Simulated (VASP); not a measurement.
Input of a VASP 6.6.1 run:

The input INCAR:

```
SYSTEM = LiAlAuC6N6
  PREC = Accurate
  ENCUT = 520
  EDIFF = 1E-6
  ISMEAR = 0
  SIGMA = 0.1
  LREAL = Auto
  LASPH = .TRUE.
  NELM = 150
  ALGO = Normal
  ISIF = 2
  LWAVE = .FALSE.
  LCHARG = .TRUE.
  ISPIN = 2
  MAGMOM = 0 0 0 0 0 0 0 0 1 0 0 0 0 0 0
  LORBIT = 11
  LMAXMIX = 4
  GGA = PE
  LELF = .TRUE.
  LVHAR = .TRUE.
  NBANDS = 52
```

Contents of KPOINTS:

```
Automatic mesh
0
G
  4 4 4
  0 0 0
```

POSCAR

```
LiAlAuC6N6
1.0
    0.0000000000      5.4822088169      5.4822088169
    5.4822088169      0.0000000000      5.4822088169
    5.4822088169      5.4822088169      0.0000000000
Li Al C Au N
1 1 6 1 6
Direct
    0.7500000000      0.7500000000      0.7500000000
    0.5000000000      0.5000000000      0.5000000000
    0.7865584755      0.2134415245      0.2134415245
    0.2134415245      0.2134415245      0.7865584755
    0.7865584755      0.2134415245      0.7865584755
    0.2134415245      0.7865584755      0.7865584755
    0.7865584755      0.7865584755      0.2134415245
    0.2134415245      0.7865584755      0.2134415245
    0.0000000000      0.0000000000      0.0000000000
    0.6799633405      0.3200366595      0.3200366595
    0.3200366595      0.3200366595      0.6799633405
    0.6799633405      0.3200366595      0.6799633405
    0.3200366595      0.6799633405      0.6799633405
    0.6799633405      0.6799633405      0.3200366595
    0.3200366595      0.6799633405      0.3200366595
```

Potentials or basis: VASP PAW PBE potentials, release 64 (Li_sv, Al, C, Au, N).

Launch:

```bash
$ cat potpaw_PBE.64/Li_sv/POTCAR potpaw_PBE.64/Al/POTCAR potpaw_PBE.64/C/POTCAR potpaw_PBE.64/Au/POTCAR potpaw_PBE.64/N/POTCAR > POTCAR
$ mpirun -np 1 vasp_std > vasp.out
```

(1) What does it give for the net moment?

(2) Predict the site moments.

(3) Predict the band gap on the k mesh.

(4) What does it give for the largest force?

Answers

(1) 1.00 μB per cell.

(2) Li -0.00; Al +0.00; C +0.06; Au +0.48; N +0.00 μB.

(3) zero (filled and empty bands overlap).

(4) 0.412 eV/Å.

Caveat: spin-orbit coupling is left out, which moves the levels of the heavy elements.

Run time: the PBE single point behind this (15 atoms in its input) took 5.8 min on one MPI rank of Intel Xeon 6975P-C (Granite Rapids). The host was shared, so the time is rough.
